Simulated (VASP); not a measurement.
# Fe (Im-3m) in VASP: notebook

Runs on Fe. Level: PBE. Tasks: single point.

Program: VASP 6.6.1. These are calculated values, not measurements. Logs are shortened: lines on timing, memory, paths and dates and some standing lists are left out, and cuts for length are marked.

### Step 1. The cell of the first run

It takes space group Im-3m (No. 229, cubic). The conventional cell has a = 2.762 Å, b = 2.762 Å, c = 2.762 Å, α = 90.00°, β = 90.00°, γ = 90.00°. Fe (site symmetry m-3m) has 14 Fe at 2.39 to 2.76 Å within 3.2 Å.

### Step 2. Single point, PBE

INCAR

```
PREC = Accurate
ENCUT = 520
EDIFF = 1E-7
ISMEAR = -1
SIGMA = 0.1
LREAL = False
LASPH = True
NELM = 100
ALGO = Normal
ISIF = 2
LWAVE = False
LCHARG = True
GGA = PE
LELF = True
LVHAR = True
NBANDS = 10
```

KPOINTS

```
Automatic mesh
0
Gamma
  26 26 26
```

POSCAR

```
Fe
1.0
   -1.3807996972      1.3807996972      1.3807996972
    1.3807996972     -1.3807996972      1.3807996972
    1.3807996972      1.3807996972     -1.3807996972
Fe
1
Direct
    0.0000000000      0.0000000000      0.0000000000
```

Potentials or basis: VASP PAW PBE potentials, release 64 (Fe).

Started as:

```sh
$ cat potpaw_PBE.64/Fe/POTCAR > POTCAR
$ mpirun -np 1 vasp_std > vasp.out
```

OUTCAR:

```text
PREC = Accurate
   ENCUT = 520
   EDIFF = 1E-7
   ISMEAR = -1
   LREAL = False
   LASPH = True
   NELM = 100
   ISIF = 2
   GGA = PE

 ion  position               nearest neighbor table
   1  0.000  0.000  0.000-

  LATTYP: Found a body centered cubic cell.
 ALAT       =     2.7615993944

  Lattice vectors:

 A1 = (  -1.3807996972,   1.3807996972,   1.3807996972)
 A2 = (   1.3807996972,  -1.3807996972,   1.3807996972)
 A3 = (   1.3807996972,   1.3807996972,  -1.3807996972)

Analysis of symmetry for initial positions (statically):
=====================================================================
 Subroutine PRICEL returns:
 Original cell was already a primitive cell.

 Routine SETGRP: Setting up the symmetry group for a
 body centered cubic supercell.

 Subroutine GETGRP returns: Found 48 space group operations
 (whereof 48 operations were pure point group operations)
 out of a pool of 48 trial point group operations.

The static configuration has the point symmetry O_h .

Analysis of symmetry for dynamics (positions and initial velocities):
=====================================================================
 Subroutine PRICEL returns:
 Original cell was already a primitive cell.

 Routine SETGRP: Setting up the symmetry group for a
 body centered cubic supercell.

 Subroutine GETGRP returns: Found 48 space group operations
 (whereof 48 operations were pure point group operations)
 out of a pool of 48 trial point group operations.

The dynamic configuration has the point symmetry O_h .

 Subroutine INISYM returns: Found 48 space group operations
 (whereof 48 operations are pure point group operations),
 and found     1 'primitive' translations

----------------------------------------------------------------------------------------

                                     Primitive cell

  volume of cell :      10.5306

  direct lattice vectors                    reciprocal lattice vectors
    -1.380799697  1.380799697  1.380799697     0.000000000  0.362109002  0.362109002
     1.380799697 -1.380799697  1.380799697     0.362109002  0.000000000  0.362109002
     1.380799697  1.380799697 -1.380799697     0.362109002  0.362109002  0.000000000

  length of vectors
     2.391615231  2.391615231  2.391615231     0.512099461  0.512099461  0.512099461

  position of ions in fractional coordinates (direct lattice)
     0.000000000  0.000000000  0.000000000

  ion indices of the primitive-cell ions
   primitive index   ion index
                 1           1

----------------------------------------------------------------------------------------

 KPOINTS: Automatic mesh

Automatic generation of k-mesh.
 Grid dimensions read from file:
 generate k-points for:   26   26   26

 Generating k-lattice:

  Cartesian coordinates                     Fractional coordinates (reciprocal lattice)
     0.000000000  0.013927269  0.013927269     0.038461538  0.000000000  0.000000000
     0.013927269  0.000000000  0.013927269     0.000000000  0.038461538  0.000000000
     0.013927269  0.013927269  0.000000000     0.000000000  0.000000000  0.038461538

  Length of vectors
     0.019696133  0.019696133  0.019696133

  Shift w.r.t. Gamma in fractional coordinates (k-lattice)
     0.000000000  0.000000000  0.000000000

 Subroutine IBZKPT returns following result:
 ===========================================

 Found    511 irreducible k-points:

 Following reciprocal coordinates:
            Coordinates               Weight
  0.000000  0.000000  0.000000      1.000000
  0.038462  0.000000  0.000000     12.000000
  0.076923  0.000000  0.000000     12.000000
  0.115385  0.000000  0.000000     12.000000
  0.153846  0.000000  0.000000     12.000000
  0.192308  0.000000  0.000000     12.000000
[... 16 lines left out ...]
  0.346154  0.038462  0.000000     48.000000
  0.384615  0.038462  0.000000     48.000000
 [... further k-points ...]
   k-points           NKPTS =    511   k-points in BZ     NKDIM =    511   number of bands    NBANDS=     10
   number of dos      NEDOS =    301   number of ions     NIONS =      1
   total plane-waves  NPLWV =   5832
   dimension x,y,z NGX =    18 NGY =   18 NGZ =   18
   dimension x,y,z NGXF=    36 NGYF=   36 NGZF=   36
   ions per type =               1
   NGX,Y,Z   is equivalent  to a cutoff of  12.51, 12.51, 12.51 a.u.
   NGXF,Y,Z  is equivalent  to a cutoff of  25.02, 25.02, 25.02 a.u.
 SYSTEM =  unknown system
   PREC   = accura    normal or accurate (medium, high low for compatibility)
   ISTART =      0    job   : 0-new  1-cont  2-samecut
   ICHARG =      2    charge: 1-file 2-atom 10-const
   ISPIN  =      1    spin polarized calculation?
   LNONCOLLINEAR =      F non collinear calculations
   LSORBIT =      F    spin-orbit coupling
   LASPH  =      T    aspherical Exc in radial PAW
   ENCUT  =  520.0 eV  38.22 Ry    6.18 a.u.   4.45  4.45  4.45*2*pi/ulx,y,z
   NELM   =    100;   NELMIN=  2; NELMDL= -5     # of ELM steps
   EDIFF  = 0.1E-06   stopping-criterion for ELM
   LREAL  =      F    real-space projection
   EDIFFG = 0.1E-05   stopping-criterion for IOM
   NSW    =      0    number of steps for IOM
   IBRION =     -1    ionic relax: 0-MD 1-quasi-New 2-CG
   NFREE  =      0    steps in history (QN), initial steepest desc. (CG)
   ISIF   =      2    stress and relaxation
   ISYM   =      2    0-nonsym 1-usesym 2-fastsym
   POTIM  = 0.5000    time-step for ionic-motion
   TEBEG  =    0.0;   TEEND  =   0.0 temperature during run
   PSTRESS=    0.0 pullay stress
   NELECT =       8.0000    total number of electrons
   NUPDOWN=      -1.0000    fix difference up-down
   EMIN   =  10.00;   EMAX   =-10.00  energy-range for DOS
   EFERMI =   0.00;   METHOD = LEGACY
   ISMEAR =    -1;   SIGMA  =   0.10  broadening in eV -4-tet -1-fermi 0-gaus
   EFERMI_NEDOS =   21; number of points for ismear=-14 and -15
   IALGO  =     38    algorithm
   IMIX   =      4    mixing-type and parameters
     AMIX     =   0.40;   BMIX     =  1.00
     AMIX_MAG =   1.60;   BMIX_MAG =  1.00
  volume/ion in A,a.u.               =      10.53        71.06
  Fermi-wavevector in a.u.,A,eV,Ry     =   1.493783  2.822840 30.359868  2.231387
  Thomas-Fermi vector in A             =   2.606139
   LORBIT       =      0    0 simple, 1 ext, 2 COOP (PROOUT), +10 PAW based schemes
   GGA     = PE    functional components
   LHFCALC =     F    Hartree Fock is set to
   AEXX    =    0.0000 exact exchange contribution
   IVDW    =     0    specifies the selected vdW correction
   LEPSILON=     F    determine dielectric tensor
   LRPA    =     F    only Hartree local field effects (RPA)
 non-spin polarized calculation
  energy-cutoff  :      520.00
  volume of cell :       10.53
 maximum number of plane-waves:       321
 NGX is ok and might be reduce to    18
   NGX =  9   NGY =  9   NGZ =  9

 number of electron       7.9999996 magnetization

 Free energy of the ion-electron system (eV)
  ---------------------------------------------------
  ext. energy  EPLUGINS =         0.00000000
  ---------------------------------------------------
  free energy    TOTEN  =        -7.81799237 eV

  energy without entropy =       -7.71094435  energy(sigma->0) =       -7.76446836

 E-fermi :   6.6903     XC(G=0): -13.5952

 val. band max:        6.6900937488   @ k =  -0.3077   0.3077   0.2692
 cond. band min:       6.6909686628   @ k =   0.2692   0.2692   0.0385
 fundamental gap:      0.0008749140
 Fermi energy:         6.6902795495

 k-point     1 :       0.0000    0.0000    0.0000
  band No.  band energies     occupation
      1      -2.1789      2.00000
      2       4.9155      2.00000
      3       4.9155      2.00000
      4       4.9155      2.00000
      5       6.6495      1.20092
      6       6.6495      1.20092
      7      32.3095      0.00000
      8      32.3095      0.00000
      9      32.3095      0.00000
     10      38.0680      0.00000

 k-point     2 :       0.0385    0.0000    0.0000
  band No.  band energies     occupation
      1      -2.1134      2.00000
      2       4.8951      2.00000
      3       4.9135      2.00000
      4       4.9536      2.00000
      5       6.6274      1.30427
      6       6.6512      1.19317
      7      31.9222      0.00000
      8      32.2369      0.00000
      9      32.2865      0.00000
     10      37.8223      0.00000

 k-point     3 :       0.0769    0.0000    0.0000
  band No.  band energies     occupation
      1      -1.9188      2.00000
      2       4.8353      2.00000
      3       4.9046      2.00000
      4       5.0665      2.00000
      5       6.5676      1.54658
      6       6.6562      1.16898
      7      30.9195      0.00000
      8      31.9869      0.00000
      9      32.2223      0.00000
     10      37.4060      0.00000

 k-point     4 :       0.1154    0.0000    0.0000
  band No.  band energies     occupation
      1      -1.6010      2.00000
      2       4.7404      2.00000
      3       4.8816      2.00000
      4       5.2503      2.00000
      5       6.4883      1.76570
      6       6.6652      1.12473
      7      29.5440      0.00000
      8      31.5079      0.00000
      9      32.1294      0.00000
     10      37.2081      0.00000

 k-point     5 :       0.1538    0.0000    0.0000
  band No.  band energies     occupation
      1      -1.1715      2.00000
      2       4.6172      2.00000
      3       4.8368      2.00000
      4       5.4983      1.99999
      5       6.4151      1.87998
      6       6.6790      1.05618
      7      27.9484      0.00000
      8      30.8142      0.00000
      9      32.0223      0.00000
     10      35.7805      0.00000

 k-point     6 :       0.1923    0.0000    0.0000
  band No.  band energies     occupation
      1      -0.6488      2.00000
      2       4.4740      2.00000
      3       4.7722      2.00000
      4       5.8010      1.99973
      5       6.3714      1.92085
      6       6.6982      0.96021
      7      26.2272      0.00000
      8      29.9918      0.00000
      9      31.9133      0.00000
     10      34.4661      0.00000
[... 183 lines left out ...]
 k-point    21 :       0.2692    0.0385    0.0000
  band No.  band energies     occupation
      1       0.8547      2.00000
      2       4.0917      2.00000
      3       4.7042      2.00000
      4       6.4045      1.89148
      5       6.7558      0.68375
      6       6.7985      0.50628
      7      21.8064      0.00000
      8      27.6044      0.00000
      9      30.8790      0.00000
     10      32.2393      0.00000

 k-point    22 :       0.3077    0.0385   -0.0000
  band No.  band energies     occupation
      1       1.3247      2.00000
      2       3.9515      2.00000
      3       4.9161      2.00000
      4       6.4729      1.79572
      5       6.8278      0.40340
      6       7.1472      0.02053
      7      20.0969      0.00000
      8      26.9349      0.00000
      9      30.0450      0.00000
     10      32.0527      0.00000

 k-point    23 :       0.3462    0.0385    0.0000
  band No.  band energies     occupation
      1       1.6281      2.00000
      2       3.8304      2.00000
      3       5.3306      2.00000
      4       6.5477      1.61257
      5       6.8727      0.27781
      6       7.5105      0.00055
      7      18.4981      0.00000
      8      26.3706      0.00000
      9      29.2913      0.00000
     10      31.9410      0.00000

 k-point    24 :       0.3846    0.0385    0.0000
  band No.  band energies     occupation
      1       1.7771      2.00000
      2       3.7343      2.00000
      3       5.8657      1.99948
      4       6.6143      1.36247
      5       6.9408      0.15096
      6       7.8359      0.00002
      7      17.0810      0.00000
      8      25.9310      0.00000
      9      28.6825      0.00000
     10      31.8680      0.00000

 [... further k-points ...]

------------------------ aborting loop because EDIFF is reached ----------------------------------------

  FORCE on cell =-STRESS in cart. coord.  units (eV):
  Direction    XX          YY          ZZ          XY          YZ          ZX
  --------------------------------------------------------------------------------------
  -------------------------------------------------------------------------------------
  Total       -0.0281360     -0.0281360     -0.0281360      0.0000000     -0.0000000      0.0000000
  in kB       -4.2807585     -4.2807585     -4.2807585      0.0000000     -0.0000000      0.0000000
  external PRESSURE =      -4.2807585 kB  Pullay stress =       0.0000000 kB

 VOLUME and BASIS-vectors are now :
 -----------------------------------------------------------------------------
  energy-cutoff  :      520.00
  volume of cell :       10.53
      direct lattice vectors                 reciprocal lattice vectors
    -1.380799697  1.380799697  1.380799697     0.000000000  0.362109002  0.362109002
     1.380799697 -1.380799697  1.380799697     0.362109002  0.000000000  0.362109002
     1.380799697  1.380799697 -1.380799697     0.362109002  0.362109002  0.000000000

 POSITION                                       TOTAL-FORCE (eV/Angst)
 -----------------------------------------------------------------------------------
      0.00000      0.00000      0.00000        -0.000000      0.000000      0.000000
 -----------------------------------------------------------------------------------
    total drift:                                0.000000      0.000000      0.000000

  FREE ENERGIE OF THE ION-ELECTRON SYSTEM (eV)
  ---------------------------------------------------
  free  energy   TOTEN  =        -7.8179923683 eV

  energy  without entropy=       -7.7109443504  energy(sigma->0) =       -7.76446836
```

Run time: 44 s. Hardware: 1 thread of Intel Xeon 8259CL, shared host; peak memory 0.17 GiB.

Results:

| Property | Result |
| --- | --- |
| Free energy | -7.8180 eV |
| Pressure | -0.4 GPa |
| Band gap on the k mesh | zero (bands 4 and 5 overlap by 2.11 eV) |

Caveat: the run has no spin polarisation.

### Step 3. Single point, PBE, collinear spin, ferromagnetic start

This run uses another cell than the first one, of 11.36 Å³/atom.

INCAR

```
  PREC = Accurate
  ENCUT = 520
  EDIFF = 1E-6
  ISMEAR = -1
  SIGMA = 0.05
  LREAL = F
  LASPH = T
  NELM = 150
  ALGO = Normal
  ISIF = 2
  LWAVE = F
  LCHARG = F
  ISPIN = 2
  MAGMOM = 2.208
  LORBIT = 11
  LMAXMIX = 4
  GGA = PE
  NBANDS = 14
```

KPOINTS

```
Automatic mesh
0
Gamma
  16 16 16
```

POSCAR

```
Fe
1.0
   -1.4163059769      1.4163059769      1.4163059769
    1.4163059769     -1.4163059769      1.4163059769
    1.4163059769      1.4163059769     -1.4163059769
Fe
1
Direct
    0.0000000000      0.0000000000      0.0000000000
```

Potentials or basis: VASP PAW PBE potentials, release 64 (Fe).

Started as:

```sh
$ cat potpaw_PBE.64/Fe/POTCAR > POTCAR
$ mpirun -np 1 vasp_std > vasp.out
```

Run time: 40 s. Hardware: 1 thread of Intel Xeon 8259CL, shared host; peak memory 0.15 GiB.

It converged, with:

```
Free energy                                           : -8.2449 eV
Pressure                                              : 0.1 GPa
Net moment                                            : 2.20 μB per cell
Site moments                                          : Fe +2.20 μB
Valence electrons inside the program's atomic spheres : Fe 7.27
```

Levels at points of the mesh, in eV from the Fermi level:
Spin up:
```
           k point  band 2  band 3  band 4  band 5  band 6  band 7  band 8  band 9
(0.00, 0.00, 0.00)   -2.31   -2.31   -2.31   -1.10   -1.10   25.01   25.01   25.01
(0.50, 0.00, 0.00)   -3.39   -1.03   -0.91    0.38    0.51    7.35   18.36   20.21
(0.50, 0.50, 0.50)   -4.85    0.11    0.11    0.11    9.93    9.93    9.93   15.64
```
Spin down:
```
           k point  band 1  band 2  band 3  band 4  band 5  band 6
(0.00, 0.00, 0.00)   -8.27   -0.39   -0.39   -0.39    1.66    1.66
(0.50, 0.00, 0.00)   -3.64   -1.67    0.62    1.52    1.92    2.61
(0.50, 0.50, 0.50)   -3.02   -3.02    2.31    2.31    2.31   10.20
```
